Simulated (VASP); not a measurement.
# Ge2TeO4 (P-6) in VASP: single point with PBE

Aim: the single point of Ge2TeO4 with PBE.

Everything below comes from runs of VASP 6.6.1. Logs are shortened: lines on timing, memory, paths and dates and some standing lists are left out, and cuts for length are marked.

### 1 The cell of the first run

Symmetry: P-6, No. 174, hexagonal system. The conventional cell has a = 5.915 Å, b = 5.915 Å, c = 5.751 Å, α = 90.00°, β = 90.00°, γ = 120.00°. Within 2.3 Å of Ge (site symmetry 3) lie 4 O at 1.74 to 1.87 Å and 1 Ge at 2.28 Å. Within 4.5 Å of Te (site symmetry -6) lie 9 O at 3.42 to 3.58 Å and 6 Ge at 3.83 Å. O (site symmetry m) has 2 Ge at 1.87 Å and 2 O at 2.56 Å within 2.6 Å. Within 2.3 Å of O (site symmetry -6) lie 2 Ge at 1.74 Å.

The cell was generated, and may not be a known phase.

### 2 Single point, PBE

INCAR

```
PREC = Accurate
ENCUT = 600
EDIFF = 1E-6
ISMEAR = 0
SIGMA = 0.15
LREAL = F
LASPH = T
NELM = 120
ALGO = Normal
ISIF = 2
LWAVE = F
LCHARG = F
GGA = PE
NBANDS = 38
GGA_COMPAT = F
```

KPOINTS

```
Automatic mesh
0
Gamma
  3 3 2
```

POSCAR

```
Ge2TeO4
1.0
    5.9153246323      0.0000000000      0.0000000000
   -2.9576623162      5.1228214032      0.0000000000
    0.0000000000      0.0000000000      5.7511633638
Ge Te O
2 1 4
Direct
    0.0000000000      0.0000000000      0.1982391724
    0.0000000000      0.0000000000      0.8017608276
    0.3333333333      0.6666666667      0.5000000000
    0.2305984916     -0.0345092783      0.0000000000
    1.0345092783      0.2651077699      0.0000000000
    0.7348922301      0.7694015084      0.0000000000
    0.0000000000      0.0000000000      0.5000000000
```

Potentials or basis: VASP PAW PBE potentials, release 64 (Ge_d, Te, O).

Run with:

```bash
> cat potpaw_PBE.64/Ge_d/POTCAR potpaw_PBE.64/Te/POTCAR potpaw_PBE.64/O/POTCAR > POTCAR
> mpirun -np 1 vasp_std > vasp.out
```

OUTCAR:

```text
PREC = Accurate
   ENCUT = 600
   EDIFF = 1E-6
   ISMEAR = 0
   LREAL = F
   LASPH = T
   NELM = 120
   ISIF = 2
   GGA = PE

 ion  position               nearest neighbor table
   1  0.000  0.000  0.198-   7 1.74   6 1.87   4 1.87   5 1.87   2 2.28
   2  0.000  0.000  0.802-   7 1.74   6 1.87   4 1.87   5 1.87   1 2.28
   3  0.333  0.667  0.500-
   4  0.231  0.965  0.000-   1 1.87   2 1.87
   5  0.035  0.265  0.000-   1 1.87   2 1.87
   6  0.735  0.769  0.000-   1 1.87   2 1.87
   7  0.000  0.000  0.500-   1 1.74   2 1.74

  LATTYP: Found a hexagonal cell.
 ALAT       =     5.9153246323
 C/A-ratio  =     0.9722481387

  Lattice vectors:

 A1 = (   5.9153246323,   0.0000000000,   0.0000000000)
 A2 = (  -2.9576623162,   5.1228214032,   0.0000000000)
 A3 = (   0.0000000000,   0.0000000000,   5.7511633638)

Analysis of symmetry for initial positions (statically):
=====================================================================
 Subroutine PRICEL returns:
 Original cell was already a primitive cell.

 Routine SETGRP: Setting up the symmetry group for a
 hexagonal supercell.

 Subroutine GETGRP returns: Found  6 space group operations
 (whereof  6 operations were pure point group operations)
 out of a pool of 24 trial point group operations.

The static configuration has the point symmetry C_3h.

Analysis of symmetry for dynamics (positions and initial velocities):
=====================================================================
 Subroutine PRICEL returns:
 Original cell was already a primitive cell.

 Routine SETGRP: Setting up the symmetry group for a
 hexagonal supercell.

 Subroutine GETGRP returns: Found  6 space group operations
 (whereof  6 operations were pure point group operations)
 out of a pool of 24 trial point group operations.

The dynamic configuration has the point symmetry C_3h.

 Subroutine INISYM returns: Found  6 space group operations
 (whereof  6 operations are pure point group operations),
 and found     1 'primitive' translations

----------------------------------------------------------------------------------------

                                     Primitive cell

  volume of cell :     174.2784

  direct lattice vectors                    reciprocal lattice vectors
     5.915324632  0.000000000  0.000000000     0.169052429  0.097602466  0.000000000
    -2.957662316  5.122821403  0.000000000     0.000000000  0.195204931  0.000000000
     0.000000000  0.000000000  5.751163364     0.000000000  0.000000000  0.173877864

  length of vectors
     5.915324632  5.915324632  5.751163364     0.195204931  0.195204931  0.173877864

  position of ions in fractional coordinates (direct lattice)
     0.000000000  0.000000000  0.198239172
     0.000000000  0.000000000  0.801760828
     0.333333333  0.666666667  0.500000000
     0.230598492  0.965490722  0.000000000
     0.034509278  0.265107770  0.000000000
     0.734892230  0.769401508  0.000000000
     0.000000000  0.000000000  0.500000000

  ion indices of the primitive-cell ions
   primitive index   ion index
                 1           1
                 2           2
                 3           3
                 4           4
                 5           5
                 6           6
                 7           7

----------------------------------------------------------------------------------------

 KPOINTS: Automatic mesh

Automatic generation of k-mesh.
 Grid dimensions read from file:
 generate k-points for:    3    3    2

 Generating k-lattice:

  Cartesian coordinates                     Fractional coordinates (reciprocal lattice)
     0.056350810  0.032534155  0.000000000     0.333333333  0.000000000  0.000000000
     0.000000000  0.065068310  0.000000000     0.000000000  0.333333333  0.000000000
     0.000000000  0.000000000  0.086938932     0.000000000  0.000000000  0.500000000

  Length of vectors
     0.065068310  0.065068310  0.086938932

  Shift w.r.t. Gamma in fractional coordinates (k-lattice)
     0.000000000  0.000000000  0.000000000

 Subroutine IBZKPT returns following result:
 ===========================================

 Found      6 irreducible k-points:

 Following reciprocal coordinates:
            Coordinates               Weight
  0.000000  0.000000  0.000000      1.000000
  0.333333 -0.000000  0.000000      6.000000
  0.333333  0.333333  0.000000      2.000000
  0.000000  0.000000  0.500000      1.000000
  0.333333 -0.000000  0.500000      6.000000
  0.333333  0.333333  0.500000      2.000000
   k-points           NKPTS =      6   k-points in BZ     NKDIM =      6   number of bands    NBANDS=     38
   number of dos      NEDOS =    301   number of ions     NIONS =      7
   total plane-waves  NPLWV = 110592
   dimension x,y,z NGX =    48 NGY =   48 NGZ =   48
   dimension x,y,z NGXF=    96 NGYF=   96 NGZF=   96
   ions per type =               2   1   4
   NGX,Y,Z   is equivalent  to a cutoff of  13.49, 13.49, 13.88 a.u.
   NGXF,Y,Z  is equivalent  to a cutoff of  26.98, 26.98, 27.75 a.u.
 SYSTEM =  unknown system
   PREC   = accura    normal or accurate (medium, high low for compatibility)
   ISTART =      0    job   : 0-new  1-cont  2-samecut
   ICHARG =      2    charge: 1-file 2-atom 10-const
   ISPIN  =      1    spin polarized calculation?
   LNONCOLLINEAR =      F non collinear calculations
   LSORBIT =      F    spin-orbit coupling
   LASPH  =      T    aspherical Exc in radial PAW
   ENCUT  =  600.0 eV  44.10 Ry    6.64 a.u.  11.81 11.81 11.49*2*pi/ulx,y,z
   NELM   =    120;   NELMIN=  2; NELMDL= -5     # of ELM steps
   EDIFF  = 0.1E-05   stopping-criterion for ELM
   LREAL  =      F    real-space projection
[... 7 lines left out ...]
   TEBEG  =    0.0;   TEEND  =   0.0 temperature during run
   PSTRESS=    0.0 pullay stress
   NELECT =      58.0000    total number of electrons
   NUPDOWN=      -1.0000    fix difference up-down
   EMIN   =  10.00;   EMAX   =-10.00  energy-range for DOS
   EFERMI =   0.00;   METHOD = LEGACY
   ISMEAR =     0;   SIGMA  =   0.15  broadening in eV -4-tet -1-fermi 0-gaus
   EFERMI_NEDOS =   21; number of points for ismear=-14 and -15
   IALGO  =     38    algorithm
   IMIX   =      4    mixing-type and parameters
     AMIX     =   0.40;   BMIX     =  1.00
     AMIX_MAG =   1.60;   BMIX_MAG =  1.00
  volume/ion in A,a.u.               =      24.90       168.01
  Fermi-wavevector in a.u.,A,eV,Ry     =   1.134496  2.143887 17.511805  1.287081
  Thomas-Fermi vector in A             =   2.271200
   LORBIT       =      0    0 simple, 1 ext, 2 COOP (PROOUT), +10 PAW based schemes
   GGA     = PE    functional components
   LHFCALC =     F    Hartree Fock is set to
   AEXX    =    0.0000 exact exchange contribution
   IVDW    =     0    specifies the selected vdW correction
   LEPSILON=     F    determine dielectric tensor
   LRPA    =     F    only Hartree local field effects (RPA)
 non-spin polarized calculation
 Gauss-broadening in eV      SIGMA  =   0.15
  energy-cutoff  :      600.00
  volume of cell :      174.28
 maximum number of plane-waves:      5885
 NGX is ok and might be reduce to    48

 number of electron      57.9999987 magnetization

 Free energy of the ion-electron system (eV)
  ---------------------------------------------------
  ext. energy  EPLUGINS =         0.00000000
  ---------------------------------------------------
  free energy    TOTEN  =       -34.71859143 eV

  energy without entropy =      -34.55101126  energy(sigma->0) =      -34.63480135

 E-fermi :  -0.0376     XC(G=0):  -7.4513

 val. band max:       -0.0434360327   @ k =   0.3333  -0.0000   0.0000
 cond. band min:      -0.0370732210   @ k =   0.3333   0.3333   0.0000
 fundamental gap:      0.0063628117
 Fermi energy:        -0.0375631742

 k-point     1 :       0.0000    0.0000    0.0000
  band No.  band energies     occupation
      1     -25.6626      2.00000
      2     -25.3385      2.00000
      3     -25.3385      2.00000
      4     -25.0432      2.00000
      5     -25.0432      2.00000
      6     -25.0328      2.00000
[... 30 lines left out ...]
     37       6.2780      0.00000
     38       7.3370      0.00000

 k-point     2 :       0.3333   -0.0000    0.0000
  band No.  band energies     occupation
      1     -25.6626      2.00000
      2     -25.3386      2.00000
      3     -25.3385      2.00000
      4     -25.0432      2.00000
      5     -25.0432      2.00000
      6     -25.0328      2.00000
[... 30 lines left out ...]
     37       7.6716      0.00000
     38       7.9905      0.00000

 k-point     3 :       0.3333    0.3333    0.0000
  band No.  band energies     occupation
      1     -25.6626      2.00000
      2     -25.3386      2.00000
      3     -25.3385      2.00000
      4     -25.0432      2.00000
      5     -25.0432      2.00000
      6     -25.0328      2.00000
[... 30 lines left out ...]
     37       7.3479      0.00000
     38       8.3751      0.00000

 k-point     4 :       0.0000    0.0000    0.5000
  band No.  band energies     occupation
      1     -25.4542      2.00000
      2     -25.3294      2.00000
      3     -25.3294      2.00000
      4     -25.2442      2.00000
      5     -25.0411      2.00000
      6     -25.0411      2.00000
[... 30 lines left out ...]
     37       6.4018      0.00000
     38       8.6115      0.00000

 k-point     5 :       0.3333   -0.0000    0.5000
  band No.  band energies     occupation
      1     -25.4542      2.00000
      2     -25.3295      2.00000
      3     -25.3295      2.00000
      4     -25.2442      2.00000
      5     -25.0411      2.00000
      6     -25.0411      2.00000
[... 30 lines left out ...]
     37       7.9530      0.00000
     38       8.3932      0.00000

 k-point     6 :       0.3333    0.3333    0.5000
  band No.  band energies     occupation
      1     -25.4542      2.00000
      2     -25.3296      2.00000
      3     -25.3295      2.00000
      4     -25.2442      2.00000
      5     -25.0411      2.00000
      6     -25.0411      2.00000
[... 30 lines left out ...]
     37       8.0858      0.00000
     38       8.6719      0.00000

------------------------ aborting loop because EDIFF is reached ----------------------------------------

  FORCE on cell =-STRESS in cart. coord.  units (eV):
  Direction    XX          YY          ZZ          XY          YZ          ZX
  --------------------------------------------------------------------------------------
  -------------------------------------------------------------------------------------
  Total        0.6057070      0.6057070     -0.6920776     -0.0000001      0.0000000      0.0000000
  in kB        5.5683903      5.5683903     -6.3624130     -0.0000008      0.0000000      0.0000000
  external PRESSURE =       1.5914559 kB  Pullay stress =       0.0000000 kB

 VOLUME and BASIS-vectors are now :
 -----------------------------------------------------------------------------
  energy-cutoff  :      600.00
  volume of cell :      174.28
      direct lattice vectors                 reciprocal lattice vectors
     5.915324632  0.000000000  0.000000000     0.169052429  0.097602466  0.000000000
    -2.957662316  5.122821403  0.000000000     0.000000000  0.195204931  0.000000000
     0.000000000  0.000000000  5.751163364     0.000000000  0.000000000  0.173877864

 POSITION                                       TOTAL-FORCE (eV/Angst)
 -----------------------------------------------------------------------------------
      0.00000      0.00000      1.14011         0.000000     -0.000000      0.180096
      0.00000      0.00000      4.61106         0.000000      0.000000     -0.180096
     -0.00000      3.41521      2.87558         0.000000     -0.000000      0.000000
     -1.49153      4.94604      0.00000         0.153729     -0.014942      0.000000
     -0.57997      1.35810      0.00000        -0.063925      0.140604      0.000000
      2.07150      3.94151      0.00000        -0.089804     -0.125663      0.000000
      0.00000      0.00000      2.87558         0.000000      0.000000      0.000000
 -----------------------------------------------------------------------------------
    total drift:                                0.000000      0.000002      0.000000

  FREE ENERGIE OF THE ION-ELECTRON SYSTEM (eV)
  ---------------------------------------------------
  free  energy   TOTEN  =       -34.7185914305 eV

  energy  without entropy=      -34.5510112621  energy(sigma->0) =      -34.63480135
```

It took 81 s on 1 thread of Intel Xeon 8481C, shared host; peak memory 0.34 GiB.

What came out:

```
Free energy            : -34.7186 eV
Pressure               : 0.2 GPa
Largest force          : 0.180 eV/Å
Band gap on the k mesh : zero (bands 29 and 30 overlap by 0.10 eV)
```

Forces on the atoms (eV/Å):
```
Ge   0.000  0.000  0.180
Ge   0.000  0.000 -0.180
Te   0.000  0.000  0.000
O    0.154 -0.015  0.000
O   -0.064  0.141  0.000
O   -0.090 -0.126  0.000
O    0.000  0.000  0.000
```

Levels at points of the mesh, in eV from the Fermi level:
```tsv
k point	band 27	band 28	band 29	band 30	band 31	band 32
(0.00, 0.00, 0.00)	-0.70	-0.09	-0.09	-0.05	0.54	4.96
(0.00, 0.00, 0.50)	-0.96	-0.10	-0.10	-0.10	2.59	3.86
```

Caveat: the k points lie up to 0.55 Å⁻¹ apart; spin-orbit coupling is left out, which moves the levels of the heavy elements.
